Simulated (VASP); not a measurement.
# Si2Mo in VASP: single point with PBE

Aim: the single point of Si2Mo with PBE.

Everything below comes from runs of VASP 6.6.1. Logs are shortened: lines on timing, memory, paths and dates and some standing lists are left out, and cuts for length are marked.

## Step 1: The cell of the first run

The cell holds a slab with vacuum, 6 atoms: a = 3.217 Å, b = 3.217 Å, c = 25.770 Å, α = 90.00°, β = 90.00°, γ = 90.00°.

## Step 2: Single point, PBE

Input file INCAR:

```
SYSTEM = Si2Mo
PREC = Accurate
ENCUT = 400
EDIFF = 1E-6
ISMEAR = 1
SIGMA = 0.1
LREAL = .FALSE.
LASPH = .TRUE.
NELM = 120
ALGO = Normal
ISIF = 2
LWAVE = .FALSE.
LCHARG = .FALSE.
LDIPOL = .TRUE.
IDIPOL = 3
DIPOL = 0.5 0.5 0.355
GGA = PE
NBANDS = 31
GGA_COMPAT = .FALSE.
NELMDL = -8
```

Input file KPOINTS:

```
regular mesh
0
G
  10 10 1
  0 0 0
```

Input file POSCAR:

```
Si2Mo
1.0
    3.2165956306      0.0000000000      0.0000000000
    0.0000000000      3.2165956306      0.0000000000
    0.0000000000      0.0000000000     25.7702485355
Si Mo
4 2
Direct
    0.0000000000      0.0000000000      0.2328266253
    0.0000000000      1.0000000000      0.3304395185
    0.5000000000      0.5000000000      0.3798462937
    0.5000000000      0.5000000000      0.4791359476
    0.5000000000      0.5000000000      0.2801702360
    0.0000000000      0.0000000000      0.4301720291
```

Potentials or basis: VASP PAW PBE potentials, release 64 (Si, Mo_sv).

Command:

```console
> cat potpaw_PBE.64/Si/POTCAR potpaw_PBE.64/Mo_sv/POTCAR > POTCAR
> mpirun -np 1 vasp_std > vasp.out
```

OUTCAR:

```text
SYSTEM = Si2Mo
   PREC = Accurate
   ENCUT = 400
   EDIFF = 1E-6
   ISMEAR = 1
   LREAL = .FALSE.
   LASPH = .TRUE.
   NELM = 120
   ISIF = 2
   GGA = PE
   NELMDL = -8

 ion  position               nearest neighbor table
   1  0.000  0.000  0.233-   2 2.52   5 2.58   5 2.58   5 2.58   5 2.58
   2  0.000  0.000  0.330-   1 2.52   6 2.57   3 2.61   3 2.61   3 2.61   3 2.61   5 2.62   5 2.62
                             5 2.62   5 2.62
   3  0.500  0.500  0.380-   4 2.56   5 2.57   2 2.61   2 2.61   2 2.61   2 2.61   6 2.62   6 2.62
                             6 2.62   6 2.62
   4  0.500  0.500  0.479-   3 2.56   6 2.60   6 2.60   6 2.60   6 2.60
   5  0.500  0.500  0.280-   3 2.57   1 2.58   1 2.58   1 2.58   1 2.58   2 2.62   2 2.62   2 2.62
                             2 2.62
   6  0.000  0.000  0.430-   2 2.57   4 2.60   4 2.60   4 2.60   4 2.60   3 2.62   3 2.62   3 2.62
                             3 2.62

  LATTYP: Found a simple tetragonal cell.
 ALAT       =     3.2165956306
 C/A-ratio  =     8.0116531560

  Lattice vectors:

 A1 = (   3.2165956306,   0.0000000000,   0.0000000000)
 A2 = (   0.0000000000,   3.2165956306,   0.0000000000)
 A3 = (   0.0000000000,   0.0000000000,  25.7702485355)

Analysis of symmetry for initial positions (statically):
=====================================================================
 Subroutine PRICEL returns:
 Original cell was already a primitive cell.

 Routine SETGRP: Setting up the symmetry group for a
 simple tetragonal supercell.

 Subroutine GETGRP returns: Found  8 space group operations
 (whereof  8 operations were pure point group operations)
 out of a pool of 16 trial point group operations.

The static configuration has the point symmetry C_4v.

Analysis of symmetry for dynamics (positions and initial velocities):
=====================================================================
 Subroutine PRICEL returns:
 Original cell was already a primitive cell.

 Routine SETGRP: Setting up the symmetry group for a
 simple tetragonal supercell.

 Subroutine GETGRP returns: Found  8 space group operations
 (whereof  8 operations were pure point group operations)
 out of a pool of 16 trial point group operations.

The dynamic configuration has the point symmetry C_4v.

 Subroutine INISYM returns: Found  8 space group operations
 (whereof  8 operations are pure point group operations),
 and found     1 'primitive' translations

----------------------------------------------------------------------------------------

[... 108 lines left out ...]
   NUPDOWN=      -1.0000    fix difference up-down
   EMIN   =  10.00;   EMAX   =-10.00  energy-range for DOS
   EFERMI =   0.00;   METHOD = LEGACY
   ISMEAR =     1;   SIGMA  =   0.10  broadening in eV -4-tet -1-fermi 0-gaus
   EFERMI_NEDOS =   21; number of points for ismear=-14 and -15
   IALGO  =     38    algorithm
   IMIX   =      4    mixing-type and parameters
     AMIX     =   0.40;   BMIX     =  1.00
     AMIX_MAG =   1.60;   BMIX_MAG =  1.00
  volume/ion in A,a.u.               =      44.44       299.89
  Fermi-wavevector in a.u.,A,eV,Ry     =   0.897956  1.696891 10.970725  0.806326
  Thomas-Fermi vector in A             =   2.020605
   LORBIT       =      0    0 simple, 1 ext, 2 COOP (PROOUT), +10 PAW based schemes
   GGA     = PE    functional components
   LHFCALC =     F    Hartree Fock is set to
   AEXX    =    0.0000 exact exchange contribution
   IVDW    =     0    specifies the selected vdW correction
   LEPSILON=     F    determine dielectric tensor
   LRPA    =     F    only Hartree local field effects (RPA)
 non-spin polarized calculation
 Methfessel and Paxton  Order N= 1 SIGMA  =   0.10
  energy-cutoff  :      400.00
  volume of cell :      266.63
 maximum number of plane-waves:      4896
 NGX is ok and might be reduce to    24
   NGX = 11   NGY = 11   NGZ = 85

 dipolmoment           0.000000      0.000000     -0.001798 electrons x Angstroem

 number of electron      44.0000005 magnetization

 dipolmoment           0.000000      0.000000      0.002113 electrons x Angstroem

 Free energy of the ion-electron system (eV)
  ---------------------------------------------------
  ext. energy  EPLUGINS =         0.00000000
  ---------------------------------------------------
  free energy    TOTEN  =       -43.58437830 eV

  energy without entropy =      -43.58613323  energy(sigma->0) =      -43.58496327

 E-fermi :   0.5428     XC(G=0):  -4.5681

 val. band max:        0.5087515535   @ k =   0.5000   0.0000   0.0000
 cond. band min:       0.5602350187   @ k =   0.5000   0.1000   0.0000
 fundamental gap:      0.0514834652
 Fermi energy:         0.5428363211

 k-point     1 :       0.0000    0.0000    0.0000
  band No.  band energies     occupation
      1     -59.9580      2.00000
      2     -59.9576      2.00000
      3     -34.0972      2.00000
      4     -34.0836      2.00000
      5     -34.0555      2.00000
      6     -34.0555      2.00000
[... 703 lines left out ...]
     30       4.8461      0.00000
     31       5.0612      0.00000

------------------------ aborting loop because EDIFF is reached ----------------------------------------

 vacuum level on the upper side and lower side of the slab       (xc-potential included)        -0.151        -0.191

  FORCE on cell =-STRESS in cart. coord.  units (eV):
  Direction    XX          YY          ZZ          XY          YZ          ZX
  --------------------------------------------------------------------------------------
  -------------------------------------------------------------------------------------
  Total       -0.0230425     -0.0230425     -0.5886424      0.0000000      0.0000000     -0.0000000
  in kB       -0.1384613     -0.1384613     -3.5371266      0.0000000      0.0000000     -0.0000000
  external PRESSURE =      -1.2713497 kB  Pullay stress =       0.0000000 kB

 VOLUME and BASIS-vectors are now :
 -----------------------------------------------------------------------------
  energy-cutoff  :      400.00
  volume of cell :      266.63
      direct lattice vectors                 reciprocal lattice vectors
     3.216595631  0.000000000  0.000000000     0.310887695  0.000000000  0.000000000
     0.000000000  3.216595631  0.000000000     0.000000000  0.310887695  0.000000000
     0.000000000  0.000000000 25.770248535     0.000000000  0.000000000  0.038804438

 POSITION                                       TOTAL-FORCE (eV/Angst)
 -----------------------------------------------------------------------------------
      0.00000      0.00000      6.00000         0.000000      0.000000      0.026221
      0.00000      0.00000      8.51551        -0.000000      0.000000      0.074591
      1.60830      1.60830      9.78873        -0.000000     -0.000000      0.126872
      1.60830      1.60830     12.34745        -0.000000      0.000000     -0.290225
      1.60830      1.60830      7.22006        -0.000000     -0.000000     -0.125580
      0.00000      0.00000     11.08564        -0.000000      0.000000      0.188122
 -----------------------------------------------------------------------------------
    total drift:                                0.000000     -0.000000     -0.000251

  FREE ENERGIE OF THE ION-ELECTRON SYSTEM (eV)
  ---------------------------------------------------
  free  energy   TOTEN  =       -43.5843782962 eV

  energy  without entropy=      -43.5861332263  energy(sigma->0) =      -43.58496327

 vacuum level on the upper side and lower side of the slab         4.936         4.896
```

OSZICAR:

```text
N       E                     dE             d eps       ncg     rms          rms(c)
DAV:   1     0.248738843079E+03    0.24874E+03   -0.21140E+04  1686   0.948E+02
DAV:   2    -0.337246304561E+02   -0.28246E+03   -0.27545E+03  1680   0.260E+02
DAV:   3    -0.457501572753E+02   -0.12026E+02   -0.11559E+02  1620   0.475E+01
[... 22 lines left out ...]
DAV:  26    -0.435843731151E+02   -0.11566E-04   -0.39262E-07  1065   0.135E-03    0.702E-04
DAV:  27    -0.435843745323E+02   -0.14173E-05   -0.77085E-08  1147   0.669E-04    0.237E-04
DAV:  28    -0.435843765022E+02   -0.19698E-05   -0.94382E-08  1086   0.672E-04    0.280E-04
DAV:  29    -0.435843778860E+02   -0.13838E-05   -0.49778E-08  1102   0.525E-04    0.191E-04
DAV:  30    -0.435843782962E+02   -0.41027E-06   -0.12379E-08  1095   0.269E-04
   1 F= -.43584378E+02 E0= -.43584963E+02  d E =0.175493E-02
```

Wall time 6.7 min (1 thread of Intel Xeon 8481C, shared host); peak memory 0.34 GiB.

Results:

* Free energy: -43.5844 eV
* Largest force: 0.290 eV/Å
* Band gap on the k mesh: zero (bands 22 and 23 overlap by 0.73 eV)

Forces in eV/Å, atoms in the order of the input:
```
Si   0.000  0.000  0.026
Si   0.000  0.000  0.075
Si   0.000  0.000  0.127
Si   0.000  0.000 -0.290
Mo   0.000  0.000 -0.126
Mo   0.000  0.000  0.188
```

The gap in the log of VASP goes by the Fermi energy; the results here count the filled bands.